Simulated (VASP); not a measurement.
# SnO in VASP: single point with PBE+D3(BJ)

Aim: the single point of SnO with PBE+D3(BJ).

Program: VASP 6.6.1. These are calculated values, not measurements. Logs are shortened: lines on timing, memory, paths and dates and some standing lists are left out, and cuts for length are marked.

### Step 1. The cell of the first run

The cell holds a slab with vacuum, 8 atoms: a = 3.940 Å, b = 3.376 Å, c = 22.827 Å, α = 90.00°, β = 90.00°, γ = 90.00°.

### Step 2. Single point, PBE+D3(BJ)

Input file INCAR:

```
  ALGO = Normal
  DIPOL = 0.5 0.5 0.397
  EDIFF = 1E-6
  ENCUT = 520
  GGA = PE
  GGA_COMPAT = False
  IDIPOL = 3
  ISIF = 2
  ISMEAR = 0
  IVDW = 12
  LASPH = True
  LCHARG = True
  LDIPOL = True
  LELF = True
  LREAL = False
  LVACPOTAV = True
  LVHAR = True
  LWAVE = False
  NBANDS = 50
  NELM = 120
  NELMDL = -8
  PREC = Accurate
  SIGMA = 0.05
```

Input file KPOINTS:

```
k-points
0
Gamma
  7 8 1
```

Input file POSCAR:

```
SnO
1.0
    3.9397257363      0.0000000000      0.0000000000
    0.0000000000      3.3762903393      0.0000000000
    0.0000000000      0.0000000000     22.8268120960
Sn O
4 4
Direct
    0.1289479772      0.2500000000      0.3137332798
    0.6289479772      0.7500000000      0.1971365945
   -0.3710520228      0.1250000000      0.5963127174
    0.1289479772      0.6250000000      0.4797202149
    0.4310520228      0.7500000000      0.2847996930
   -0.0689479772      0.2500000000      0.2260858456
   -0.0689479772      0.6250000000      0.5673591699
   -0.5689479772      0.1250000000      0.5086601121
```

Potentials or basis: VASP PAW PBE potentials, release 64 (Sn_d, O).

Run with:

```console
> cat potpaw_PBE.64/Sn_d/POTCAR potpaw_PBE.64/O/POTCAR > POTCAR
> mpirun -np 1 vasp_std > vasp.out
```

OUTCAR:

```text
EDIFF = 1E-6
   ENCUT = 520
   GGA = PE
   ISIF = 2
   ISMEAR = 0
   IVDW = 12
   LASPH = True
   LREAL = False
   NELM = 120
   NELMDL = -8
   PREC = Accurate
 IVDW          = 12

 ion  position               nearest neighbor table
   1  0.129  0.250  0.314-   6 2.15   5 2.17   5 2.17   2 3.72   2 3.72   2 3.72   2 3.72
   2  0.629  0.750  0.197-   5 2.15   6 2.17   6 2.17   1 3.72   1 3.72   1 3.72   1 3.72
   3  0.629  0.125  0.596-   8 2.15   7 2.17   7 2.17   4 3.72   4 3.72   4 3.72   4 3.72
   4  0.129  0.625  0.480-   7 2.15   8 2.17   8 2.17   3 3.72   3 3.72   3 3.72   3 3.72
   5  0.431  0.750  0.285-   2 2.15   1 2.17   1 2.17
   6  0.931  0.250  0.226-   1 2.15   2 2.17   2 2.17
   7  0.931  0.625  0.567-   4 2.15   3 2.17   3 2.17
   8  0.431  0.125  0.509-   3 2.15   4 2.17   4 2.17

  LATTYP: Found a simple orthorhombic cell.
 ALAT       =     3.3762903393
 B/A-ratio  =     1.1668800193
 C/A-ratio  =     6.7609150286

  Lattice vectors:

 A1 = (   0.0000000000,  -3.3762903393,   0.0000000000)
 A2 = (   3.9397257363,   0.0000000000,   0.0000000000)
 A3 = (   0.0000000000,   0.0000000000,  22.8268120960)

Analysis of symmetry for initial positions (statically):
=====================================================================
 Subroutine PRICEL returns:
 Original cell was already a primitive cell.

 Routine SETGRP: Setting up the symmetry group for a
 simple orthorhombic supercell.

 Subroutine GETGRP returns: Found  2 space group operations
 (whereof  1 operations were pure point group operations)
 out of a pool of  8 trial point group operations.

The static configuration has the point symmetry C_1 .
 The point group associated with its full space group is C_2 .

Analysis of symmetry for dynamics (positions and initial velocities):
=====================================================================
 Subroutine PRICEL returns:
 Original cell was already a primitive cell.

 Routine SETGRP: Setting up the symmetry group for a
 simple orthorhombic supercell.

 Subroutine GETGRP returns: Found  2 space group operations
 (whereof  1 operations were pure point group operations)
 out of a pool of  8 trial point group operations.

The dynamic configuration has the point symmetry C_1 .
 The point group associated with its full space group is C_2 .

 Subroutine INISYM returns: Found  2 space group operations
 (whereof  1 operations are pure point group operations),
 and found     1 'primitive' translations

----------------------------------------------------------------------------------------

                                     Primitive cell

  volume of cell :     303.6344

  direct lattice vectors                    reciprocal lattice vectors
     3.939725736  0.000000000  0.000000000     0.253824775  0.000000000  0.000000000
     0.000000000  3.376290339  0.000000000     0.000000000  0.296183059  0.000000000
     0.000000000  0.000000000 22.826812096     0.000000000  0.000000000  0.043808132

  length of vectors
     3.939725736  3.376290339 22.826812096     0.253824775  0.296183059  0.043808132

  position of ions in fractional coordinates (direct lattice)
     0.128947977  0.250000000  0.313733280
     0.628947977  0.750000000  0.197136595
     0.628947977  0.125000000  0.596312717
     0.128947977  0.625000000  0.479720215
     0.431052023  0.750000000  0.284799693
     0.931052023  0.250000000  0.226085846
     0.931052023  0.625000000  0.567359170
     0.431052023  0.125000000  0.508660112

  ion indices of the primitive-cell ions
   primitive index   ion index
                 1           1
                 2           2
                 3           3
                 4           4
                 5           5
                 6           6
                 7           7
                 8           8

----------------------------------------------------------------------------------------

 KPOINTS: k-points

Automatic generation of k-mesh.
 Grid dimensions read from file:
 generate k-points for:    7    8    1

 Generating k-lattice:

  Cartesian coordinates                     Fractional coordinates (reciprocal lattice)
     0.036260682  0.000000000  0.000000000     0.142857143  0.000000000  0.000000000
     0.000000000  0.037022882  0.000000000     0.000000000  0.125000000  0.000000000
     0.000000000  0.000000000  0.043808132     0.000000000  0.000000000  1.000000000

  Length of vectors
     0.036260682  0.037022882  0.043808132

  Shift w.r.t. Gamma in fractional coordinates (k-lattice)
     0.000000000  0.000000000  0.000000000

 Subroutine IBZKPT returns following result:
 ===========================================

 Found     20 irreducible k-points:

 Following reciprocal coordinates:
            Coordinates               Weight
  0.000000  0.000000  0.000000      1.000000
  0.142857  0.000000  0.000000      2.000000
  0.285714  0.000000  0.000000      2.000000
  0.428571  0.000000  0.000000      2.000000
  0.000000  0.125000  0.000000      2.000000
  0.142857  0.125000  0.000000      4.000000
[... 12 lines left out ...]
  0.285714  0.500000  0.000000      2.000000
  0.428571  0.500000  0.000000      2.000000
   k-points           NKPTS =     20   k-points in BZ     NKDIM =     20   number of bands    NBANDS=     50
   number of dos      NEDOS =    301   number of ions     NIONS =      8
   total plane-waves  NPLWV = 151200
   dimension x,y,z NGX =    30 NGY =   28 NGZ =  180
   dimension x,y,z NGXF=    60 NGYF=   56 NGZF=  360
   ions per type =               4   4
   NGX,Y,Z   is equivalent  to a cutoff of  12.66, 13.79, 13.11 a.u.
   NGXF,Y,Z  is equivalent  to a cutoff of  25.32, 27.57, 26.22 a.u.
 SYSTEM =  unknown system
   PREC   = accura    normal or accurate (medium, high low for compatibility)
   ISTART =      0    job   : 0-new  1-cont  2-samecut
   ICHARG =      2    charge: 1-file 2-atom 10-const
   ISPIN  =      1    spin polarized calculation?
   LNONCOLLINEAR =      F non collinear calculations
   LSORBIT =      F    spin-orbit coupling
   LASPH  =      T    aspherical Exc in radial PAW
   ENCUT  =  520.0 eV  38.22 Ry    6.18 a.u.   7.33  6.28 42.44*2*pi/ulx,y,z
   NELM   =    120;   NELMIN=  2; NELMDL= -8     # of ELM steps
   EDIFF  = 0.1E-05   stopping-criterion for ELM
   LREAL  =      F    real-space projection
   EDIFFG = 0.1E-04   stopping-criterion for IOM
   NSW    =      0    number of steps for IOM
   IBRION =     -1    ionic relax: 0-MD 1-quasi-New 2-CG
   NFREE  =      0    steps in history (QN), initial steepest desc. (CG)
   ISIF   =      2    stress and relaxation
   ISYM   =      2    0-nonsym 1-usesym 2-fastsym
   POTIM  = 0.5000    time-step for ionic-motion
   TEBEG  =    0.0;   TEEND  =   0.0 temperature during run
   PSTRESS=    0.0 pullay stress
   NELECT =      80.0000    total number of electrons
   NUPDOWN=      -1.0000    fix difference up-down
   EMIN   =  10.00;   EMAX   =-10.00  energy-range for DOS
   EFERMI =   0.00;   METHOD = LEGACY
   ISMEAR =     0;   SIGMA  =   0.05  broadening in eV -4-tet -1-fermi 0-gaus
   EFERMI_NEDOS =   21; number of points for ismear=-14 and -15
   IALGO  =     38    algorithm
   IMIX   =      4    mixing-type and parameters
     AMIX     =   0.40;   BMIX     =  1.00
     AMIX_MAG =   1.60;   BMIX_MAG =  1.00
  volume/ion in A,a.u.               =      37.95       256.13
  Fermi-wavevector in a.u.,A,eV,Ry     =   1.049513  1.983292 14.986511  1.101477
  Thomas-Fermi vector in A             =   2.184479
   LORBIT       =      0    0 simple, 1 ext, 2 COOP (PROOUT), +10 PAW based schemes
   GGA     = PE    functional components
   LHFCALC =     F    Hartree Fock is set to
   AEXX    =    0.0000 exact exchange contribution
   IVDW    =    12    specifies the selected vdW correction
   LEPSILON=     F    determine dielectric tensor
   LRPA    =     F    only Hartree local field effects (RPA)
 non-spin polarized calculation
 Gauss-broadening in eV      SIGMA  =   0.05
  energy-cutoff  :      520.00
  volume of cell :      303.63
 maximum number of plane-waves:      8229
 NGX is ok and might be reduce to    30
   NGX = 15   NGY = 13   NGZ = 85

 dipolmoment           0.000000      0.000000     -0.000020 electrons x Angstroem

 number of electron      80.0000011 magnetization

 dipolmoment           0.000000      0.000000      0.000882 electrons x Angstroem

 Free energy of the ion-electron system (eV)
  ---------------------------------------------------
  ext. energy  EPLUGINS =         0.00000000
  ---------------------------------------------------
  free energy    TOTEN  =       -44.74735483 eV

  energy without entropy =      -44.74735483  energy(sigma->0) =      -44.74735483

 E-fermi :   0.1575     XC(G=0):  -5.5415

 val. band max:       -0.0998305277   @ k =   0.2857   0.3750   0.0000
 cond. band min:       1.9046076031   @ k =   0.4286   0.0000   0.0000
 fundamental gap:      2.0044381308
 Fermi energy:         0.1575410411

 k-point     1 :       0.0000    0.0000    0.0000
  band No.  band energies     occupation
      1     -20.8272      2.00000
      2     -20.8263      2.00000
      3     -20.5179      2.00000
      4     -20.5173      2.00000
      5     -20.4532      2.00000
      6     -20.4514      2.00000
[... 42 lines left out ...]
     49       6.0444      0.00000
     50       6.4900      0.00000

 k-point     2 :       0.1429    0.0000    0.0000
  band No.  band energies     occupation
      1     -20.8165      2.00000
      2     -20.8156      2.00000
      3     -20.5338      2.00000
      4     -20.5334      2.00000
      5     -20.4466      2.00000
      6     -20.4448      2.00000
[... 42 lines left out ...]
     49       6.1535      0.00000
     50       6.6076      0.00000

 k-point     3 :       0.2857    0.0000    0.0000
  band No.  band energies     occupation
      1     -20.7844      2.00000
      2     -20.7834      2.00000
      3     -20.5864      2.00000
      4     -20.5860      2.00000
      5     -20.4317      2.00000
      6     -20.4298      2.00000
[... 890 lines left out ...]
     49       6.8087      0.00000
     50       6.9601      0.00000

 k-point    20 :       0.4286    0.5000    0.0000
  band No.  band energies     occupation
      1     -20.8290      2.00000
      2     -20.8271      2.00000
      3     -20.8231      2.00000
      4     -20.8211      2.00000
      5     -20.4224      2.00000
      6     -20.4215      2.00000
[... 42 lines left out ...]
     49       6.6993      0.00000
     50       6.8486      0.00000

------------------------ aborting loop because EDIFF is reached ----------------------------------------

 Edisp (eV)   -1.35404

 E8    (eV) :    -0.6011

  FORCE on cell =-STRESS in cart. coord.  units (eV):
  Direction    XX          YY          ZZ          XY          YZ          ZX
  --------------------------------------------------------------------------------------
  -------------------------------------------------------------------------------------
  Total       0.11557     0.29176     0.26936     0.00000     0.23393     0.00000
  in kB       0.60981     1.53953     1.42134     0.00000     1.23437     0.00000
  external pressure =        1.19 kB  Pullay stress =        0.00 kB

 VOLUME and BASIS-vectors are now :
 -----------------------------------------------------------------------------
  energy-cutoff  :      520.00
  volume of cell :      303.63
      direct lattice vectors                 reciprocal lattice vectors
     3.939725736  0.000000000  0.000000000     0.253824775  0.000000000  0.000000000
     0.000000000  3.376290339  0.000000000     0.000000000  0.296183059  0.000000000
     0.000000000  0.000000000 22.826812096     0.000000000  0.000000000  0.043808132

 POSITION                                       TOTAL-FORCE (eV/Angst)
 -----------------------------------------------------------------------------------
      0.50802      0.84407      7.16153        -0.062873     -0.034514      0.079931
      2.47788      2.53222      4.50000        -0.046384     -0.003313     -0.080829
      2.47788      0.42204     13.61192        -0.046384      0.003313      0.080829
      0.50802      2.11018     10.95048        -0.062873      0.034514     -0.079931
      1.69823      2.53222      6.50107         0.069956     -0.023180      0.000089
      3.66809      0.84407      5.16082         0.039301      0.005760      0.001019
      3.66809      2.11018     12.95100         0.039301     -0.005760     -0.001019
      1.69823      0.42204     11.61109         0.069956      0.023180     -0.000089
 -----------------------------------------------------------------------------------
    total drift:                               -0.001118     -0.000022      0.192501

  FREE ENERGIE OF THE ION-ELECTRON SYSTEM (eV)
  ---------------------------------------------------
  free  energy   TOTEN  =       -46.1013955396 eV

  energy  without entropy=      -46.1013955396  energy(sigma->0) =      -46.10139554

 vacuum level on the upper side and lower side of the slab         5.126         5.114
```

Wall time 9.6 min (1 thread of Intel Xeon 6975P-C, shared host); peak memory 0.54 GiB.

Results:

```
Free energy                : -46.1014 eV
Largest force              : 0.107 eV/Å
Band gap on the k mesh     : 2.00 eV, indirect (least direct gap 2.33 eV)
Dispersion energy per atom : -0.169 eV
```

Forces on the atoms (eV/Å):
```
Sn  -0.063 -0.035  0.080
Sn  -0.046 -0.003 -0.081
Sn  -0.046  0.003  0.081
Sn  -0.063  0.035 -0.080
O    0.070 -0.023  0.000
O    0.039  0.006  0.001
O    0.039 -0.006 -0.001
O    0.070  0.023  0.000
```

Levels at points of the mesh, in eV from the valence-band top:
```tsv
k point	band 36	band 37	band 38	band 39	band 40	band 41	band 42	band 43	band 44	band 45
(0.00, 0.00, 0.00)	-2.20	-1.59	-1.50	-0.70	-0.06	3.23	3.41	3.51	4.44	4.75
(0.00, 0.50, 0.00)	-2.15	-0.83	-0.45	-0.45	-0.31	2.30	2.44	2.53	2.72	5.98
```

Caveat: spin-orbit coupling is left out, which moves the levels of the heavy elements.
